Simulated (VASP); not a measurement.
# Pb (Fm-3m) in VASP: a series of runs, part 2 of 2

VASP 6.6.1. Earlier steps stand in the parts before.

**3. Relaxation of cell and atoms, PBEsol**

This run uses another cell than the first one, of 30.12 Å³/atom, 1.003 times its volume.

Contents of INCAR:

```
SYSTEM = Pb
  PREC = Accurate
  ENCUT = 600
  EDIFF = 1E-6
  ISMEAR = 0
  SIGMA = 0.1
  LREAL = .FALSE.
  LASPH = .TRUE.
  NELM = 60
  ALGO = Fast
  ISIF = 3
  LWAVE = .FALSE.
  LCHARG = .FALSE.
  GGA = PS
  IBRION = 2
  NSW = 80
  EDIFFG = -0.01
```

Contents of KPOINTS:

```
regular mesh
0
G
  14 14 14
  0 0 0
```

Contents of POSCAR:

```
Pb
1.0
    0.0000000000      2.4695084960      2.4695084960
    2.4695084960      0.0000000000      2.4695084960
    2.4695084960      2.4695084960      0.0000000000
Pb
1
Direct
    0.0000000000      0.0000000000      0.0000000000
```

Potentials or basis: VASP PAW PBE potentials, release 64 (Pb_d).

The run is started by

```
> cat potpaw_PBE.64/Pb_d/POTCAR > POTCAR
> mpirun -np 1 vasp_std > vasp.out
```

OUTCAR:

```text
SYSTEM = Pb
   PREC = Accurate
   ENCUT = 600
   EDIFF = 1E-6
   ISMEAR = 0
   LREAL = .FALSE.
   LASPH = .TRUE.
   NELM = 60
   ISIF = 3
   GGA = PS
   IBRION = 2
   NSW = 80
   EDIFFG = -0.01

 ion  position               nearest neighbor table
   1  0.000  0.000  0.000-

  LATTYP: Found a face centered cubic cell.
 ALAT       =     4.9390169920

  Lattice vectors:

 A1 = (   0.0000000000,   2.4695084960,   2.4695084960)
 A2 = (   2.4695084960,   0.0000000000,   2.4695084960)
 A3 = (   2.4695084960,   2.4695084960,   0.0000000000)

Analysis of symmetry for initial positions (statically):
=====================================================================
 Subroutine PRICEL returns:
 Original cell was already a primitive cell.

 Routine SETGRP: Setting up the symmetry group for a
 face centered cubic supercell.

 Subroutine GETGRP returns: Found 48 space group operations
 (whereof 48 operations were pure point group operations)
 out of a pool of 48 trial point group operations.

The static configuration has the point symmetry O_h .

Analysis of symmetry for dynamics (positions and initial velocities):
=====================================================================
 Subroutine PRICEL returns:
 Original cell was already a primitive cell.

 Routine SETGRP: Setting up the symmetry group for a
 face centered cubic supercell.

 Subroutine GETGRP returns: Found 48 space group operations
 (whereof 48 operations were pure point group operations)
 out of a pool of 48 trial point group operations.

The dynamic configuration has the point symmetry O_h .

 Subroutine INISYM returns: Found 48 space group operations
 (whereof 48 operations are pure point group operations),
 and found     1 'primitive' translations

----------------------------------------------------------------------------------------

[... 121 lines left out ...]
 conjugate gradient relaxation of ions
 non-spin polarized calculation
 RMM-DIIS sequential band-by-band and
 Gauss-broadening in eV      SIGMA  =   0.10
  energy-cutoff  :      600.00
  volume of cell :       30.12
 maximum number of plane-waves:      1020
   NGX = 13   NGY = 13   NGZ = 13

--------------------------------------- Ionic step        1  -------------------------------------------

 number of electron      13.9999999 magnetization

 Free energy of the ion-electron system (eV)
  ---------------------------------------------------
  ext. energy  EPLUGINS =         0.00000000
  ---------------------------------------------------
  free energy    TOTEN  =        -4.00377888 eV

  energy without entropy =       -4.00168245  energy(sigma->0) =       -4.00273067

------------------------ aborting loop because EDIFF is reached ----------------------------------------

  FORCE on cell =-STRESS in cart. coord.  units (eV):
  Direction    XX          YY          ZZ          XY          YZ          ZX
  --------------------------------------------------------------------------------------
  -------------------------------------------------------------------------------------
  Total       -0.0136390     -0.0136390     -0.0136390     -0.0000000      0.0000000      0.0000000
  in kB       -0.7254898     -0.7254898     -0.7254898     -0.0000000      0.0000000      0.0000000
  external PRESSURE =      -0.7254898 kB  Pullay stress =       0.0000000 kB
[... 127 lines left out ...]
--------------------------------------- Ionic step        5  -------------------------------------------

 number of electron      13.9999999 magnetization

 Free energy of the ion-electron system (eV)
  ---------------------------------------------------
  ext. energy  EPLUGINS =         0.00000000
  ---------------------------------------------------
  free energy    TOTEN  =        -4.00380968 eV

  energy without entropy =       -4.00172507  energy(sigma->0) =       -4.00276737

 E-fermi :   7.2343     XC(G=0): -10.3844

 val. band max:        7.2319652008   @ k =  -0.2857   0.2857   0.0714
 cond. band min:       7.2487290365   @ k =   0.3571   0.2143   0.0000
 fundamental gap:      0.0167638357
 Fermi energy:         7.2342572987

 k-point     1 :       0.0000    0.0000    0.0000
  band No.  band energies     occupation
      1      -9.7922      2.00000
      2      -9.7922      2.00000
      3      -9.7922      2.00000
      4      -9.6463      2.00000
      5      -9.6463      2.00000
      6      -4.6285      2.00000
      7      14.6838      0.00000
      8      14.6838      0.00000
      9      14.6838      0.00000
     10      16.9704      0.00000
     11      18.6315      0.00000
[... 309 lines left out ...]
 k-point    24 :       0.2857    0.1429    0.0000
  band No.  band energies     occupation
      1      -9.8352      2.00000
      2      -9.7322      2.00000
      3      -9.7029      2.00000
      4      -9.6598      2.00000
      5      -9.5747      2.00000
      6      -3.1796      2.00000
      7       8.4575      0.00000
      8      11.9605      0.00000
      9      12.2202      0.00000
     10      15.6490      0.00000
     11      17.2692      0.00000

 [... further k-points ...]
[... 5 lines left out ...]
  --------------------------------------------------------------------------------------
  -------------------------------------------------------------------------------------
  Total        0.0029403      0.0029403      0.0029403     -0.0000000     -0.0000000      0.0000000
  in kB        0.1567596      0.1567596      0.1567596     -0.0000000     -0.0000000      0.0000000
  external PRESSURE =       0.1567596 kB  Pullay stress =       0.0000000 kB
[... 16 lines left out ...]
  FREE ENERGIE OF THE ION-ELECTRON SYSTEM (eV)
  ---------------------------------------------------
  free  energy   TOTEN  =        -4.0038096764 eV

  energy  without entropy=       -4.0017250678  energy(sigma->0) =       -4.00276737

 reached required accuracy - stopping structural energy minimisation
```

OSZICAR:

```text
N       E                     dE             d eps       ncg     rms          rms(c)
DAV:   1     0.106453950455E+03    0.10645E+03   -0.79938E+03  2294   0.166E+03
DAV:   2     0.679206609945E+00   -0.10577E+03   -0.10384E+03  2339   0.336E+02
DAV:   3    -0.391195715115E+01   -0.45912E+01   -0.45664E+01  2691   0.813E+01
[... 44 lines left out ...]
DAV:   1    -0.400416291945E+01   -0.35457E-03   -0.70382E-03  2687   0.189E+00    0.997E-02
RMM:   2    -0.400384747724E+01    0.31544E-03   -0.54853E-04  2309   0.462E-01    0.369E-02
RMM:   3    -0.400380652504E+01    0.40952E-04   -0.22011E-04  2293   0.257E-01    0.634E-03
RMM:   4    -0.400380931129E+01   -0.27862E-05   -0.41562E-05  2479   0.727E-02    0.170E-03
RMM:   5    -0.400380967637E+01   -0.36508E-06   -0.52271E-06  1927   0.299E-02
   5 F= -.40038097E+01 E0= -.40027674E+01  d E =-.307938E-04
```

CONTCAR:

```text
Pb
   1.00000000000000
    -0.0000000000000000    2.4676241806214843    2.4676241806214843
     2.4676241806214843   -0.0000000000000000    2.4676241806214843
     2.4676241806214843    2.4676241806214843    0.0000000000000000
  Pb
     1
Direct
     0.0000000000000000    0.0000000000000000    0.0000000000000000

  0.00000000E+00  0.00000000E+00  0.00000000E+00
```

It took 1.7 min on 1 thread of AMD EPYC 9R45 (Zen 5), shared host; peak memory 0.16 GiB.

Results:

* Free energy: -4.0038 eV
* Relaxed volume: 30.05 Å³/atom
* Relaxed cell: a = 3.490 Å, b = 3.490 Å, c = 3.490 Å, α = 60.00°, β = 60.00°, γ = 60.00°
* Space group after relaxing (to 0.05 Å): Fm-3m (No. 225)
* Energy gained by relaxing: 0.0 meV/atom
* Ionic steps: 5
* Pressure after relaxing: 0.0 GPa
* Band gap on the k mesh: zero (band 7 reaches 14.68 eV, above the bottom of band 8 at 5.61 eV)

Final structure:
```
Pb
1.0
     0.00000    2.46762    2.46762
     2.46762    0.00000    2.46762
     2.46762    2.46762    0.00000
Pb
1
Direct
  0.00000 0.00000 0.00000
```

Levels at points of the mesh, in eV from the Fermi level:
```csv
k point,band 5,band 6,band 7,band 8,band 9,band 10
"(0.00, 0.00, 0.00)",-16.88,-11.86,7.45,7.45,7.45,9.74
"(0.50, 0.00, 0.00)",-16.74,-8.18,-4.30,5.59,5.59,9.20
"(0.50, 0.50, 0.00)",-16.71,-6.75,-3.35,2.02,2.02,5.36
```

Caveat: the PAW data sets were made with another functional, which shifts forces and pressure a little; spin-orbit coupling is left out, which moves the levels of the heavy elements.

**4. Single point, PBEsol**

This run uses another cell than the first one, of 15.08 Å³/atom, 0.502 times its volume.

Contents of INCAR:

```
PREC = Accurate ; ENCUT = 500
EDIFF = 1E-6 ; ISMEAR = 0
SIGMA = 0.1 ; LREAL = F
LASPH = T ; NELM = 120
ALGO = Normal ; ISIF = 2
LWAVE = F ; LCHARG = T
GGA = PS ; LELF = T
LVHAR = T ; NBANDS = 13
GGA_COMPAT = F
```

Contents of KPOINTS:

```
Automatic mesh
0
Gamma
  8 8 8
```

Contents of POSCAR:

```
Pb
1.0
    0.0000000000      1.9610803102      1.9610803102
    1.9610803102      0.0000000000      1.9610803102
    1.9610803102      1.9610803102      0.0000000000
Pb
1
Direct
    0.0000000000      0.0000000000      0.0000000000
```

The run is started by

```
> cat potpaw_PBE.64/Pb_d/POTCAR > POTCAR
> mpirun -np 1 vasp_std > vasp.out
```

It took 3.7 s on 1 thread of Intel Xeon Platinum 8559C (Emerald Rapids), shared host; peak memory 0.12 GiB.

The run converged. Its results:

```yaml
Free_energy: 0.2591 eV
Pressure: 178.6 GPa
Band_gap_on_the_k_mesh: zero (band 7 reaches 27.31 eV, above the bottom of band 8 at 15.56 eV)
```

Levels at points of the mesh, in eV from the Fermi level:
```tsv
k point	band 4	band 5	band 6	band 7	band 8	band 9	band 10	band 11
(0.00, 0.00, 0.00)	-19.71	-18.75	-18.75	7.83	11.48	11.48	11.48	17.83
(0.50, 0.00, 0.00)	-17.96	-17.96	-9.82	-9.29	7.40	9.01	9.01	16.26
(0.50, 0.50, 0.00)	-17.76	-17.76	-7.93	-5.85	1.66	1.66	8.28	9.79
```

Caveat: the PAW data sets were made with another functional, which shifts forces and pressure a little; spin-orbit coupling is left out, which moves the levels of the heavy elements.

**5. Single point, PBEsol**

This run uses another cell than the first one, of 30.12 Å³/atom, 1.003 times its volume.

Contents of INCAR:

```
PREC     = Accurate       # precision mode
ENCUT    = 500            # plane-wave cutoff, eV
EDIFF    = 1E-6           # SCF threshold, eV
ISMEAR   = 0              # smearing method
SIGMA    = 0.1            # smearing width, eV
LREAL    = F              # projectors in reciprocal space
LASPH    = T              # aspherical terms in the spheres
NELM     = 120            # most SCF steps
ALGO     = Normal         # electronic algorithm
ISIF     = 2              # what is computed and relaxed
LWAVE    = F              # write WAVECAR
LCHARG   = F              # write CHGCAR
GGA      = PS             # functional
NBANDS   = 13             # bands
GGA_COMPAT= F
```

KPOINTS is that of step 4.

Contents of POSCAR:

```
Pb
1.0
    0.0000000000      2.4695084960      2.4695084960
    2.4695084960      0.0000000000      2.4695084960
    2.4695084960      2.4695084960      0.0000000000
Pb
1
Direct
    0.0000000000      0.0000000000      0.0000000000
```

The run is started by

```
> cat potpaw_PBE.64/Pb_d/POTCAR > POTCAR
> mpirun -np 1 vasp_std > vasp.out
```

It took 5.2 s on 1 thread of Intel Xeon Platinum 8559C (Emerald Rapids), shared host; peak memory 0.15 GiB.

It converged, with:

* Free energy: -4.0142 eV
* Pressure: 0.0 GPa
* Band gap on the k mesh: zero (band 7 reaches 14.64 eV, above the bottom of band 8 at 5.78 eV)

Levels at points of the mesh, in eV from the Fermi level:
```
           k point  band 5  band 6  band 7  band 8  band 9  band 10
(0.00, 0.00, 0.00)  -16.79  -11.76    7.51    7.51    7.51     9.82
(0.50, 0.00, 0.00)  -16.65   -8.09   -4.21    5.66    5.66     9.28
(0.50, 0.50, 0.00)  -16.62   -6.66   -3.26    2.09    2.09     5.43
```

Caveat: the PAW data sets were made with another functional, which shifts forces and pressure a little; spin-orbit coupling is left out, which moves the levels of the heavy elements.

**6. Relaxation of cell and atoms, PBEsol**

This run uses another cell than the first one, of 15.08 Å³/atom, 0.502 times its volume.

Contents of INCAR:

```
PREC = Accurate
ENCUT = 500
EDIFF = 1E-7
ISMEAR = 0
SIGMA = 0.1
LREAL = False
LASPH = True
NELM = 120
ALGO = Normal
ISIF = 3
LWAVE = False
LCHARG = False
GGA = PS
IBRION = 2
NSW = 80
EDIFFG = -0.05
GGA_COMPAT = False
NELMIN = 4
```

Contents of KPOINTS:

```
regular mesh
0
Gamma
  8 8 8
```

Contents of POSCAR:

```
Pb
1.0
    0.0000000000      1.9610803102      1.9610803102
    1.9610803102      0.0000000000      1.9610803102
    1.9610803102      1.9610803102      0.0000000000
Pb
1
Direct
    0.0000000000      0.0000000000      0.0000000000
```

Potentials or basis: VASP PAW PBE potentials, release 64 (Pb_d).

The run is started by

```
> cat potpaw_PBE.64/Pb_d/POTCAR > POTCAR
> mpirun -np 1 vasp_std > vasp.out
```

Run time: 17 s. Hardware: 1 thread of Intel Xeon Platinum 8559C (Emerald Rapids), shared host; peak memory 0.12 GiB.

Results (log left out):

| Quantity | Value |
| --- | --- |
| Free energy | -3.9822 eV |
| Relaxed volume | 29.59 Å³/atom |
| Relaxed cell | a = 3.472 Å, b = 3.472 Å, c = 3.472 Å, α = 60.00°, β = 60.00°, γ = 60.00° |
| Space group after relaxing (to 0.05 Å) | Fm-3m (No. 225) |
| Energy gained by relaxing | 4241.3 meV/atom |
| Ionic steps | 6 |
| Pressure after relaxing | 0.2 GPa |
| Band gap on the k mesh | zero (band 7 reaches 14.98 eV, above the bottom of band 8 at 5.95 eV) |

Step by step:
```csv
step,energy change (eV),largest force (eV/Å),pressure (GPa),volume (Å³)
1,0.0000,0.0000,178.60,15.08
2,7.3681,0.0000,-102.66,89.62
3,-4.0777,0.0000,13.03,25.02
4,-4.1674,0.0000,7.96,26.41
5,-4.2384,0.0000,1.36,28.99
6,-4.2413,0.0000,0.22,29.59
```

Final structure:
```
CELL_PARAMETERS angstrom
0.00000 2.45503 2.45503
2.45503 0.00000 2.45503
2.45503 2.45503 0.00000
ATOMIC_POSITIONS crystal
Pb 0.00000 0.00000 0.00000
```

Levels at points of the mesh, in eV from the Fermi level:
| k point | band 5 | band 6 | band 7 | band 8 | band 9 | band 10 |
| --- | --- | --- | --- | --- | --- | --- |
| (0.00, 0.00, 0.00) | -16.81 | -11.91 | 7.63 | 7.63 | 7.63 | 9.81 |
| (0.50, 0.00, 0.00) | -16.66 | -8.13 | -4.32 | 5.74 | 5.74 | 9.27 |
| (0.50, 0.50, 0.00) | -16.63 | -6.66 | -3.35 | 2.09 | 2.09 | 5.47 |

Caveat: the volume moved by over 15 % at a fixed basis, so the end points are rough; the PAW data sets were made with another functional, which shifts forces and pressure a little; spin-orbit coupling is left out, which moves the levels of the heavy elements.

**7. The runs side by side**

| task | cell | k mesh | cutoff (eV) | gap on the mesh (eV) | pressure (GPa) | relaxed volume (Å³/atom) |
| --- | --- | --- | --- | --- | --- | --- |
| single point | a = 3.489 Å, angles 60.0°, 1 atom | 14 × 14 × 14 | 520 | none | -0.1 | - |
| relaxation of cell and atoms | relaxed from a = 3.492 Å, angles 60.0°, 1 atom | 14 × 14 × 14 | 600 | none | 0.0 | 30.05 |
| single point | a = 2.773 Å, angles 60.0°, 1 atom | 8 × 8 × 8 | 500 | none | 178.6 | - |
| single point | a = 3.492 Å, angles 60.0°, 1 atom | 8 × 8 × 8 | 500 | none | 0.0 | - |
| relaxation of cell and atoms | relaxed from a = 2.773 Å, angles 60.0°, 1 atom | 8 × 8 × 8 | 500 | none | 0.2 | 29.59 |

Alike in all rows: level PBEsol; potentials or basis VASP PAW PBE potentials, release 64 (Pb_d); no spin polarisation; smearing gaussian 0.1 eV.

Caveats: the PAW data sets were made with another functional, which shifts forces and pressure a little; spin-orbit coupling is left out, which moves the levels of the heavy elements; the volume moved by over 15 % at a fixed basis, so the end points are rough (some runs).

Absolute energies hang on the potentials; compare differences alone.
